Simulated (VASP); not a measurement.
# CoSi2 (Cm) in VASP: single point with PBE

Aim: the single point of CoSi2 with PBE.

All numbers are computed with VASP 6.6.1; they aren't measurements. Logs are shortened: lines on timing, memory, paths and dates and some standing lists are left out, and cuts for length are marked.

### Step 1. The cell of the first run

The structure is monoclinic, space group Cm (No. 8). Conventional cell: a = 5.360 Å, b = 5.360 Å, c = 10.729 Å, α = 90.00°, β = 92.38°, γ = 90.00°. Co (site symmetry m) has 8 Si at 2.32 Å within 3.1 Å. Co (site symmetry m) has 8 Si at 2.32 Å within 3.1 Å. Within 3.1 Å of Co (site symmetry m) lie 8 Si at 2.32 Å. Within 2.8 Å of Co (site symmetry m) lie 8 Si at 2.10 to 2.60 Å. Within 2.8 Å of Si (site symmetry 1) lie 4 Co at 2.10 to 2.60 Å and 6 Si at 2.68 to 2.72 Å. Within 3.1 Å of Si (site symmetry 1) lie 4 Co at 2.32 Å and 6 Si at 2.68 Å. Within 3.1 Å of Si (site symmetry 1) lie 4 Co at 2.32 Å and 6 Si at 2.68 Å. Si (site symmetry 1) has 4 Co at 2.32 Å and 6 Si at 2.68 to 2.72 Å within 3.1 Å.

### Step 2. Single point, PBE (the part above a cut slid along it)

The input, INCAR:

```
PREC = Accurate
ENCUT = 520
EDIFF = 1E-7
ISMEAR = 0
SIGMA = 0.15
LREAL = False
LASPH = True
NELM = 60
ALGO = Fast
ISIF = 2
LWAVE = False
LCHARG = False
GGA = PE
NBANDS = 46
```

The input, KPOINTS:

```
regular mesh
0
Gamma
  12 12 5
```

The input, POSCAR:

```
CoSi2
1.0
   -2.6799390577     -2.6799390577      0.0000000000
    2.6799390577     -2.6799390577      0.0000000000
   -0.4464778470      0.0000000000     10.7197562308
Co Si
4 8
Direct
    0.4843812500      0.5156187500      0.1875000000
   -0.0364437500      0.0364437500      0.4375000000
    0.4427312500      0.5572687500      0.6875000000
   -0.0780937500      0.0780937500      0.9375000000
    0.4947937500      0.0052062500      0.0625000000
   -0.0260312500      0.5260312500      0.3125000000
    0.4531437500      0.0468562500      0.5625000000
   -0.0676812500      0.5676812500      0.8125000000
    0.4739687500      0.0260312500      0.3125000000
   -0.0468562500      0.5468562500      0.5625000000
    0.4323187500      0.0676812500      0.8125000000
   -0.0052062500      0.5052062500      0.0625000000
```

Potentials or basis: VASP PAW PBE potentials, release 64 (Co, Si).

Run with:

```bash
cat potpaw_PBE.64/Co/POTCAR potpaw_PBE.64/Si/POTCAR > POTCAR
mpirun -np 1 vasp_std > vasp.out
```

OUTCAR:

```text
PREC = Accurate
   ENCUT = 520
   EDIFF = 1E-7
   ISMEAR = 0
   LREAL = False
   LASPH = True
   NELM = 60
   ISIF = 2
   GGA = PE

 ion  position               nearest neighbor table
   1  0.484  0.516  0.188-   5 2.32   6 2.32   9 2.32  12 2.32  12 2.32   9 2.32   5 2.32   6 2.32

   2  0.964  0.036  0.438-   7 2.32  10 2.32   9 2.32   6 2.32   9 2.32   6 2.32  10 2.32   7 2.32

   3  0.443  0.557  0.688-   7 2.32   8 2.32  10 2.32  11 2.32  10 2.32  11 2.32   7 2.32   8 2.32
[... 5 lines left out ...]
   6  0.974  0.526  0.312-   1 2.32   2 2.32   2 2.32   1 2.32   9 2.68  10 2.68  12 2.68   9 2.68
                             9 2.68   9 2.68
   7  0.453  0.047  0.562-   2 2.32   3 2.32   2 2.32   3 2.32   9 2.68  10 2.68  11 2.68  10 2.68
                            10 2.68  10 2.68
   8  0.932  0.568  0.812-   3 2.32   4 2.32   3 2.32   4 2.32  10 2.68  11 2.68  11 2.68  11 2.68
                            11 2.68  12 2.72
   9  0.474  0.026  0.312-   1 2.32   2 2.32   2 2.32   1 2.32   7 2.68   5 2.68   6 2.68   6 2.68
                             6 2.68   6 2.68
  10  0.953  0.547  0.562-   2 2.32   3 2.32   2 2.32   3 2.32   8 2.68   6 2.68   7 2.68   7 2.68
                             7 2.68   7 2.68
  11  0.432  0.068  0.812-   3 2.32   4 2.32   3 2.32   4 2.32   7 2.68   8 2.68   8 2.68   8 2.68
                             8 2.68   5 2.72
  12  0.995  0.505  0.062-   4 2.10   1 2.32   1 2.32   4 2.60   6 2.68   5 2.68   5 2.68   5 2.68
                             5 2.68   8 2.72

  LATTYP: Found a base centered monoclinic cell.
 ALAT       =     5.3598781154
 B/A-ratio  =     1.0000000000
 C/A-ratio  =     2.0017339708
 COS(beta)  =    -0.0416139213

  Lattice vectors:

 A1 = (   2.6799390577,  -2.6799390577,   0.0000000000)
 A2 = (   2.6799390577,   2.6799390577,   0.0000000000)
 A3 = (  -0.4464778470,   0.0000000000,  10.7197562308)

Analysis of symmetry for initial positions (statically):
=====================================================================
 Subroutine PRICEL returns:
 Original cell was already a primitive cell.

 Routine SETGRP: Setting up the symmetry group for a
 base centered monoclinic supercell.

 Subroutine GETGRP returns: Found  2 space group operations
 (whereof  2 operations were pure point group operations)
 out of a pool of  4 trial point group operations.

The static configuration has the point symmetry C_1h.

Analysis of symmetry for dynamics (positions and initial velocities):
=====================================================================
 Subroutine PRICEL returns:
 Original cell was already a primitive cell.

 Routine SETGRP: Setting up the symmetry group for a
 base centered monoclinic supercell.

 Subroutine GETGRP returns: Found  2 space group operations
 (whereof  2 operations were pure point group operations)
 out of a pool of  4 trial point group operations.

The dynamic configuration has the point symmetry C_1h.

 Subroutine INISYM returns: Found  2 space group operations
 (whereof  2 operations are pure point group operations),
 and found     1 'primitive' translations

----------------------------------------------------------------------------------------

                                     Primitive cell

  volume of cell :     153.9802

  direct lattice vectors                    reciprocal lattice vectors
    -2.679939058 -2.679939058  0.000000000    -0.186571407 -0.186571407 -0.007770699
     2.679939058 -2.679939058  0.000000000     0.186571407 -0.186571407  0.007770699
    -0.446477847  0.000000000 10.719756231     0.000000000  0.000000000  0.093285703

  length of vectors
     3.790006162  3.790006162 10.729050103     0.263966216  0.263966216  0.093285703

  position of ions in fractional coordinates (direct lattice)
     0.484381250  0.515618750  0.187500000
     0.963556250  0.036443750  0.437500000
     0.442731250  0.557268750  0.687500000
     0.921906250  0.078093750  0.937500000
     0.494793750  0.005206250  0.062500000
     0.973968750  0.526031250  0.312500000
     0.453143750  0.046856250  0.562500000
     0.932318750  0.567681250  0.812500000
     0.473968750  0.026031250  0.312500000
     0.953143750  0.546856250  0.562500000
     0.432318750  0.067681250  0.812500000
     0.994793750  0.505206250  0.062500000

  ion indices of the primitive-cell ions
   primitive index   ion index
                 1           1
                 2           2
                 3           3
                 4           4
                 5           5
                 6           6
                 7           7
                 8           8
                 9           9
                10          10
                11          11
                12          12

----------------------------------------------------------------------------------------

 KPOINTS: regular mesh

Automatic generation of k-mesh.
 Grid dimensions read from file:
 generate k-points for:   12   12    5

 Generating k-lattice:

  Cartesian coordinates                     Fractional coordinates (reciprocal lattice)
    -0.015547617 -0.015547617 -0.000647558     0.083333333  0.000000000  0.000000000
     0.015547617 -0.015547617  0.000647558     0.000000000  0.083333333 -0.000000000
     0.000000000  0.000000000  0.018657141     0.000000000  0.000000000  0.200000000

  Length of vectors
     0.021997185  0.021997185  0.018657141

  Shift w.r.t. Gamma in fractional coordinates (k-lattice)
     0.000000000  0.000000000  0.000000000

 Subroutine IBZKPT returns following result:
 ===========================================

 Found    199 irreducible k-points:

 Following reciprocal coordinates:
            Coordinates               Weight
  0.000000  0.000000  0.000000      1.000000
  0.083333  0.000000  0.000000      4.000000
  0.166667  0.000000  0.000000      4.000000
  0.250000  0.000000  0.000000      4.000000
  0.333333  0.000000  0.000000      4.000000
  0.416667  0.000000 -0.000000      4.000000
[... 16 lines left out ...]
  0.500000  0.166667  0.000000      4.000000
 -0.416667  0.166667  0.000000      4.000000
 [... further k-points ...]
   k-points           NKPTS =    199   k-points in BZ     NKDIM =    199   number of bands    NBANDS=     46
   number of dos      NEDOS =    301   number of ions     NIONS =     12
   total plane-waves  NPLWV =  62720
   dimension x,y,z NGX =    28 NGY =   28 NGZ =   80
   dimension x,y,z NGXF=    56 NGYF=   56 NGZF=  160
   ions per type =               4   8
   NGX,Y,Z   is equivalent  to a cutoff of  12.28, 12.28, 12.40 a.u.
   NGXF,Y,Z  is equivalent  to a cutoff of  24.56, 24.56, 24.79 a.u.
 SYSTEM =  unknown system
   PREC   = accura    normal or accurate (medium, high low for compatibility)
   ISTART =      0    job   : 0-new  1-cont  2-samecut
   ICHARG =      2    charge: 1-file 2-atom 10-const
   ISPIN  =      1    spin polarized calculation?
   LNONCOLLINEAR =      F non collinear calculations
   LSORBIT =      F    spin-orbit coupling
   LASPH  =      T    aspherical Exc in radial PAW
   ENCUT  =  520.0 eV  38.22 Ry    6.18 a.u.   7.05  7.05 19.95*2*pi/ulx,y,z
   NELM   =     60;   NELMIN=  2; NELMDL= -5     # of ELM steps
   EDIFF  = 0.1E-06   stopping-criterion for ELM
   LREAL  =      F    real-space projection
   EDIFFG = 0.1E-05   stopping-criterion for IOM
   NSW    =      0    number of steps for IOM
   IBRION =     -1    ionic relax: 0-MD 1-quasi-New 2-CG
   NFREE  =      0    steps in history (QN), initial steepest desc. (CG)
   ISIF   =      2    stress and relaxation
   ISYM   =      2    0-nonsym 1-usesym 2-fastsym
   POTIM  = 0.5000    time-step for ionic-motion
   TEBEG  =    0.0;   TEEND  =   0.0 temperature during run
   PSTRESS=    0.0 pullay stress
   NELECT =      68.0000    total number of electrons
   NUPDOWN=      -1.0000    fix difference up-down
   EMIN   =  10.00;   EMAX   =-10.00  energy-range for DOS
   EFERMI =   0.00;   METHOD = LEGACY
   ISMEAR =     0;   SIGMA  =   0.15  broadening in eV -4-tet -1-fermi 0-gaus
   EFERMI_NEDOS =   21; number of points for ismear=-14 and -15
   IALGO  =     68    algorithm
   IMIX   =      4    mixing-type and parameters
     AMIX     =   0.40;   BMIX     =  1.00
     AMIX_MAG =   1.60;   BMIX_MAG =  1.00
  volume/ion in A,a.u.               =      12.83        86.59
  Fermi-wavevector in a.u.,A,eV,Ry     =   1.246684  2.355890 21.146444  1.554220
  Thomas-Fermi vector in A             =   2.380850
   LORBIT       =      0    0 simple, 1 ext, 2 COOP (PROOUT), +10 PAW based schemes
   GGA     = PE    functional components
   LHFCALC =     F    Hartree Fock is set to
   AEXX    =    0.0000 exact exchange contribution
   IVDW    =     0    specifies the selected vdW correction
   LEPSILON=     F    determine dielectric tensor
   LRPA    =     F    only Hartree local field effects (RPA)
 non-spin polarized calculation
 RMM-DIIS sequential band-by-band and
 Gauss-broadening in eV      SIGMA  =   0.15
  energy-cutoff  :      520.00
  volume of cell :      153.98
 maximum number of plane-waves:      4172
   NGX = 15   NGY = 15   NGZ = 39

 number of electron      67.9999990 magnetization

 Free energy of the ion-electron system (eV)
  ---------------------------------------------------
  ext. energy  EPLUGINS =         0.00000000
  ---------------------------------------------------
  free energy    TOTEN  =       -76.51622410 eV

  energy without entropy =      -76.46939674  energy(sigma->0) =      -76.49281042

 E-fermi :  10.0705     XC(G=0): -11.7347

 val. band max:       10.0700517483   @ k =   0.0833  -0.3333   0.2000
 cond. band min:      10.0708264569   @ k =  -0.3333   0.0833   0.4000
 fundamental gap:      0.0007747086
 Fermi energy:        10.0705074366

 k-point     1 :       0.0000    0.0000    0.0000
  band No.  band energies     occupation
      1      -3.0391      2.00000
      2      -1.8024      2.00000
      3      -1.7846      2.00000
      4       1.0147      2.00000
      5       2.9029      2.00000
      6       3.6642      2.00000
[... 1165 lines left out ...]
     45      14.6023      0.00000
     46      15.1294      0.00000

 [... further k-points ...]

------------------------ aborting loop because EDIFF is reached ----------------------------------------

  FORCE on cell =-STRESS in cart. coord.  units (eV):
  Direction    XX          YY          ZZ          XY          YZ          ZX
  --------------------------------------------------------------------------------------
  -------------------------------------------------------------------------------------
  Total        0.7320727      2.4069622      2.2637601      0.0000000      0.0000000      5.1284833
  in kB        7.6172821     25.0446583     23.5546278      0.0000000      0.0000000     53.3623303
  external PRESSURE =      18.7388561 kB  Pullay stress =       0.0000000 kB

 VOLUME and BASIS-vectors are now :
 -----------------------------------------------------------------------------
  energy-cutoff  :      520.00
  volume of cell :      153.98
      direct lattice vectors                 reciprocal lattice vectors
    -2.679939058 -2.679939058  0.000000000    -0.186571407 -0.186571407 -0.007770699
     2.679939058 -2.679939058  0.000000000     0.186571407 -0.186571407  0.007770699
    -0.446477847  0.000000000 10.719756231     0.000000000  0.000000000  0.093285703

 POSITION                                       TOTAL-FORCE (eV/Angst)
 -----------------------------------------------------------------------------------
      0.00000     -2.67994      2.00995         0.181858      0.000000     -0.089285
     -2.67994     -2.67994      4.68989        -0.029948      0.000000     -0.037884
      0.00000     -2.67994      7.36983        -0.054804      0.000000      0.017129
     -2.67994     -2.67994     10.04977        -2.379332      0.000000     -1.767909
     -1.33997     -1.33997      0.66998         1.297995      1.509599      0.947330
     -1.33997     -4.01991      3.34992         0.052885      0.067316      0.021741
     -1.33997     -1.33997      6.02986        -0.004456     -0.010124      0.008465
     -1.33997     -4.01991      8.70980        -0.205311      0.115970     -0.038561
     -1.33997     -1.33997      3.34992         0.052885     -0.067316      0.021741
     -1.33997     -4.01991      6.02986        -0.004456      0.010124      0.008465
     -1.33997     -1.33997      8.70980        -0.205311     -0.115970     -0.038561
     -1.33997     -4.01991      0.66998         1.297995     -1.509599      0.947330
 -----------------------------------------------------------------------------------
    total drift:                               -0.000421     -0.000000     -0.000175

  FREE ENERGIE OF THE ION-ELECTRON SYSTEM (eV)
  ---------------------------------------------------
  free  energy   TOTEN  =       -76.5162241019 eV

  energy  without entropy=      -76.4693967389  energy(sigma->0) =      -76.49281042
```

Wall time 36 min (1 thread of Oxide Virtual Turin-like, shared host); peak memory 0.95 GiB.

Results:

```
Free energy            : -76.5162 eV
Pressure               : 1.9 GPa
Largest force          : 2.964 eV/Å
Band gap on the k mesh : zero (bands 34 and 35 overlap by 2.37 eV)
```

Forces in eV/Å, atoms in the order of the input:
```
Co   0.182  0.000 -0.089
Co  -0.030  0.000 -0.038
Co  -0.055  0.000  0.017
Co  -2.379  0.000 -1.768
Si   1.298  1.510  0.947
Si   0.053  0.067  0.022
Si  -0.004 -0.010  0.008
Si  -0.205  0.116 -0.039
Si   0.053 -0.067  0.022
Si  -0.004  0.010  0.008
Si  -0.205 -0.116 -0.039
Si   1.298 -1.510  0.947
```

Stress tensor (GPa, compression positive):
```
0.76 0.00 5.34
0.00 2.50 0.00
5.34 0.00 2.36
```

Caveat: the cell differs from its parent crystal (the part above a cut slid along it); forces of over 1 eV/Å act on the atoms, so gaps and moduli don't describe the material at rest.
